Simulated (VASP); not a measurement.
Wanted: the native input for a VASP 6.6.1 run.

| Quantity | Value |
| --- | --- |
| Task | single point |
| Functional | PBE |
| Potentials or basis | VASP PAW PBE potentials, release 64 (Zn, Cd, Se, S) |
| Cutoff | 500 eV |
| k mesh | 4 × 4 × 2 |
| Occupations | gaussian, width 0.15 eV |
| Spin | no spin polarisation |
| Dipole correction | no |
| Further INCAR settings | ALGO = Normal; EDIFF = 1e-06; NBANDS = 36 |

The structure of Zn2CdSeS2 lies in POSCAR:

```
Zn2CdSeS2
1.0
    4.0322950823      0.0000000000      0.0000000000
   -2.0161475412      3.4920699768      0.0000000000
    0.0000000000      0.0000000000      9.8975721305
Zn Cd Se S
2 1 1 2
Direct
    0.3333333333      0.6666666667      0.3500418687
    0.6666666667      0.3333333333      0.6581254815
    0.0000000000      0.0000000000     -0.0054688922
    0.0000000000      0.0000000000      0.2637612847
    0.6666666667      0.3333333333      0.8957170938
    0.3333333333      0.6666666667      0.5878231634
```

One way to write it, as run:

INCAR

```
  ALGO = Normal
  EDIFF = 1E-6
  ENCUT = 500
  GGA = PE
  GGA_COMPAT = F
  ISIF = 2
  ISMEAR = 0
  LASPH = T
  LCHARG = F
  LREAL = F
  LWAVE = F
  NBANDS = 36
  NELM = 120
  PREC = Accurate
  SIGMA = 0.15
```

KPOINTS

```
k-points
0
Gamma
  4 4 2
```

Potentials or basis: VASP PAW PBE potentials, release 64 (Zn, Cd, Se, S).

Launch:

```console
$ cat potpaw_PBE.64/Zn/POTCAR potpaw_PBE.64/Cd/POTCAR potpaw_PBE.64/Se/POTCAR potpaw_PBE.64/S/POTCAR > POTCAR
$ mpirun -np 1 vasp_std > vasp.out
```

Results of the run:

- Pressure: 0.2 GPa
- Largest force: 0.057 eV/Å
- Band gap on the k mesh: 1.20 eV

Caveat: the k points lie up to 0.45 Å⁻¹ apart.

Wall time 60 s on 1 thread of Intel Xeon 8481C (shared host), peak memory 0.26 GiB.
